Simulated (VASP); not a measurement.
Wanted: the native input for a VASP 6.6.1 run.

| Quantity | Value |
| --- | --- |
| Task | single point |
| Functional | PBE |
| Potentials or basis | VASP PAW PBE potentials, release 64 (Cs_sv, H) |
| Cutoff | 500 eV |
| k mesh | 4 × 4 × 4 |
| Occupations | gaussian, width 0.01 eV |
| Spin | no spin polarisation |
| Dipole correction | no |
| Further INCAR settings | ALGO = Normal; EDIFF = 1e-06; NBANDS = 12 |

The structure of CsH lies in POSCAR:

```
CsH
1.0
    0.1421992977      3.5325186762      3.5325186762
    3.5325186762      0.1421992977      3.5325186762
    3.5325186762      3.5325186762      0.1421992977
Cs H
1 1
Direct
    0.0039655120      0.0039655120      0.0039655120
    0.2460344880      0.2460344880      0.2460344880
```

This cell differs from its parent crystal: epitaxial 111 strain -3.0%.

The input as run:

INCAR

```
SYSTEM = CsH
ALGO     = Normal         ! electronic algorithm
EDIFF    = 1E-6           ! SCF threshold, eV
ENCUT    = 500            ! plane-wave cutoff, eV
GGA      = PE             ! functional
GGA_COMPAT= .FALSE.      
ISIF     = 2              ! what is computed and relaxed
ISMEAR   = 0              ! smearing method
LASPH    = .TRUE.         ! aspherical terms in the spheres
LCHARG   = .FALSE.        ! write CHGCAR
LREAL    = .FALSE.        ! projectors in reciprocal space
LWAVE    = .FALSE.        ! write WAVECAR
NBANDS   = 12             ! bands
NELM     = 120            ! most SCF steps
PREC     = Accurate       ! precision mode
SIGMA    = 0.01           ! smearing width, eV
```

KPOINTS

```
k-points
0
G
  4 4 4
  0 0 0
```

Potentials or basis: VASP PAW PBE potentials, release 64 (Cs_sv, H).

Command:

```sh
$ cat potpaw_PBE.64/Cs_sv/POTCAR potpaw_PBE.64/H/POTCAR > POTCAR
$ mpirun -np 1 vasp_std > vasp.out
```

Results of the run:

- Pressure: 0.2 GPa
- Largest force: 0.007 eV/Å
- Band gap on the k mesh: 2.85 eV (least direct gap 2.90 eV)

Caveat: the cell differs from its parent crystal (epitaxial 111 strain -3.0%); the structure was generated, so it needn't be the stable form of CsH; spin-orbit coupling is left out, which moves the levels of the heavy elements.

It took 13 s on 1 thread of Intel Xeon 8481C (shared host), peak memory 0.2 GiB.
